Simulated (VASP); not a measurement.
Here is a VASP 6.6.1 calculation.

File INCAR:

```
SYSTEM = LiHf7O15
PREC     = Accurate       ! precision mode
ENCUT    = 650            ! plane-wave cutoff, eV
EDIFF    = 1E-6           ! SCF threshold, eV
ISMEAR   = -1             ! smearing method
SIGMA    = 0.01           ! smearing width, eV
LREAL    = .FALSE.        ! projectors in reciprocal space
LASPH    = .TRUE.         ! aspherical terms in the spheres
NELM     = 120            ! most SCF steps
ALGO     = Normal         ! electronic algorithm
ISIF     = 2              ! what is computed and relaxed
LWAVE    = .FALSE.        ! write WAVECAR
LCHARG   = .FALSE.        ! write CHGCAR
GGA      = PE             ! functional
NBANDS   = 98             ! bands
NELECT   = 164.0        
GGA_COMPAT= .FALSE.
```

The input KPOINTS:

```
regular mesh
0
G
  1 1 1
  0 0 0
```

File POSCAR:

```
LiHf7O15
1.0
   -0.8929106187      5.2124939765      5.2775973300
    4.2687115496      0.0000000000      5.2725637241
    5.1616221682      5.2124939765     -0.0050336059
Hf Li O
7 1 15
Direct
    0.4475003914      0.2662955654      0.0091850689
    0.9448788105      0.7892955069      0.5208752144
    0.0161901324      0.7752295721      0.9531149633
    0.5070837715      0.2915561480      0.4477274617
    0.0945672025      0.2045005340      0.4804482387
    0.5515191431      0.7360035520      0.9836937706
    0.9825964016      0.2265604447      0.0565066570
    0.4454804708      0.7152975195      0.5363670052
    0.1329601703      0.8456971968      0.6142163690
    0.6479320365      0.3315413385      0.0996042682
    0.0970885340      0.4164631825      0.1457267354
    0.6314071608      0.9041073078      0.6346015650
    0.3491721559      0.6538850565      0.9246640100
    0.8719518375      0.1656764702      0.3958102441
    0.3988672721      0.0958159219      0.3604846518
    0.9014105387      0.5795052630      0.8609808982
    0.2977896910      0.0329900381      0.0475881284
    0.0259427321      0.1381178036      0.8011700188
    0.5490272817      0.6078395948      0.2932283469
    0.1706913098      0.4677488574      0.4792427497
    0.7010849787      0.9655137333      0.9610156667
    0.4648611450      0.3653142853      0.7017828699
    0.9541571666      0.8736341233      0.2094020100
```

Potentials or basis: VASP PAW PBE potentials, release 64 (Hf_pv, Li_sv, O).

The run is started by

```console
$ cat potpaw_PBE.64/Hf_pv/POTCAR potpaw_PBE.64/Li_sv/POTCAR potpaw_PBE.64/O/POTCAR > POTCAR
$ mpirun -np 1 vasp_gam > vasp.out
```

Problem. What does it give for the largest force?

Solution. 0.501 eV/Å.

Forces on the atoms (eV/Å):
```
Hf   0.022 -0.004  0.095
Hf   0.037  0.052  0.152
Hf  -0.085  0.034  0.034
Hf  -0.105 -0.036  0.099
Hf  -0.380  0.155 -0.261
Hf  -0.088  0.264  0.023
Hf   0.149 -0.114 -0.115
Li   0.007  0.032 -0.014
O    0.445 -0.064 -0.221
O   -0.021  0.156 -0.059
O   -0.122  0.079  0.129
O    0.018  0.152  0.207
O    0.091 -0.088 -0.041
O   -0.069  0.027  0.151
O    0.222 -0.219  0.085
O    0.051 -0.146  0.082
O    0.189  0.037 -0.170
O   -0.092 -0.008  0.233
O   -0.130 -0.180 -0.105
O   -0.108 -0.121  0.005
O   -0.059 -0.095  0.233
O   -0.001 -0.047 -0.344
O    0.028  0.133 -0.199
```

Caveat: the k points lie up to 1.11 Å⁻¹ apart, too coarse for converged energies, forces and pressures; the cell carries a net charge on a neutralising background, which shifts energy and pressure.

The PBE single point behind this (23 atoms in its input) took 76 s (wall time) on one MPI rank of Intel Xeon (Emerald Rapids). The host was shared with other jobs.
